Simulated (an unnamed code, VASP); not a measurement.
## One calculation of WSe2, two programs

The input INCAR:

```
SYSTEM = WSe2
PREC = Accurate
ENCUT = 400
EDIFF = 1E-6
ISMEAR = 0
SIGMA = 0.04
LREAL = .False.
LASPH = .True.
NELM = 120
ALGO = Normal
ISIF = 2
LWAVE = .False.
LCHARG = .False.
LDIPOL = .True.
IDIPOL = 3
DIPOL = 0.5 0.5 0.591
GGA = PS
IVDW = 13
NBANDS = 49
GGA_COMPAT = .False.
NELMDL = -8
```

KPOINTS

```
regular mesh
0
Gamma
  9 9 1
  0 0 0
```

Contents of POSCAR:

```
WSe2
1.0
    0.0000000284      5.6290159152      0.0000000000
   -4.8748707950     -2.8145079330      0.0000000000
    0.0000000000      0.0000000000     32.6819827641
Se W
6 3
Direct
    0.5000000000      0.5000000000      0.5370340721
    0.1666666667      0.8333333333      0.5375752450
    0.8333333333      0.1666666667      0.5418126035
    0.5000000000      0.5000000000      0.6433697907
    0.1666666667      0.8333333333      0.6428737957
    0.8333333333      0.1666666667      0.6416675599
    0.8312984791      0.8253587471      0.5914280688
    0.4940602680      0.1687015209      0.5914280688
    0.1746412529      0.5059397320      0.5914280688
```

Input for the unnamed code:

```yaml
crystal:
  lattice:
    - [2.84e-08, 5.6290159152, 0.0]
    - [-4.874870795, -2.814507933, 0.0]
    - [0.0, 0.0, 32.6819827641]
  atoms:
    - { symbol: Se, position: [0.5, 0.5, 0.5370340721] }
    - { symbol: Se, position: [0.1666666667, 0.8333333333, 0.537575245] }
    - { symbol: Se, position: [0.8333333333, 0.1666666667, 0.5418126035] }
    - { symbol: W, position: [0.8312984791, 0.8253587471, 0.5914280688] }
    - { symbol: W, position: [0.494060268, 0.1687015209, 0.5914280688] }
    - { symbol: W, position: [0.1746412529, 0.505939732, 0.5914280688] }
    - { symbol: Se, position: [0.5, 0.5, 0.6433697907] }
    - { symbol: Se, position: [0.1666666667, 0.8333333333, 0.6428737957] }
    - { symbol: Se, position: [0.8333333333, 0.1666666667, 0.6416675599] }
basis:
  ecutwfc: 420
kpoints:
  mp_grid: { grid: [9, 9, 1] }
hamiltonian:
  xc: pbesol
  dispersion: d4
  pseudopotentials: { kind: paw, paw: { folder: soft_1 } }
scf:
  occupations: { method: gaussian, width: 0.04 }
  n_extra_bands: 9
  max_iter: 160
output:
  forces: true
  eigenvalues: true
  write_density: true
  write_potential: true
  elf: true
  volumetric_format: npy
efield:
  axis: 3
  dipole_correction: true
```

Alike in both runs: task single point; functional PBEsol; dispersion D4; k mesh 9 × 9 × 1; occupations gaussian, width 0.04 eV; no spin polarisation.

|  | VASP | unnamed code |
| --- | --- | --- |
| version | VASP 6.6.1 | unnamed code |
| potentials or method | VASP PAW PBE potentials, release 64 (Se, W_sv) | scalar-relativistic, plane waves, PAW |
| plane-wave cutoff (eV) | 400 | 420 |
| valence electrons in the cell | 78 | 138 |

The unnamed code gave:

| Property | Result |
| --- | --- |
| gap on the k mesh at the Fermi level (eV) | 1.57 |
| least direct gap on the mesh (eV) | 1.82 |
| rms of the force components (eV/Å) | 0.369 |

Q: What did VASP give for the same quantities?

A: gap on the k mesh at the Fermi level (eV): 1.57; least direct gap on the mesh (eV): 1.81; rms of the force components (eV/Å): 0.361.

VASP's potentials were made for PBE, not for PBEsol, and the unnamed code warns of the same on its side. VASP's potentials hold 78 valence electrons a cell and the unnamed code's 138, so a difference there can come from the potentials and not from the codes. The unnamed code's warnings: xc potential rough in thin density.

Neither program's run includes spin-orbit coupling.

Cost of the runs:

- unnamed code: 22 s of wall time on 4 threads of an Intel Xeon 6975P-C (Granite Rapids), started by `dft run input.yaml --threads 4 --pin off --max-ram 12288MiB --backend cpu --events-out ev --progress --plain --runs-dir out`.

Each time is that of a single run on a shared host, so it is rough. A run may also have computed things that aren't shown. The unnamed code was a development build.
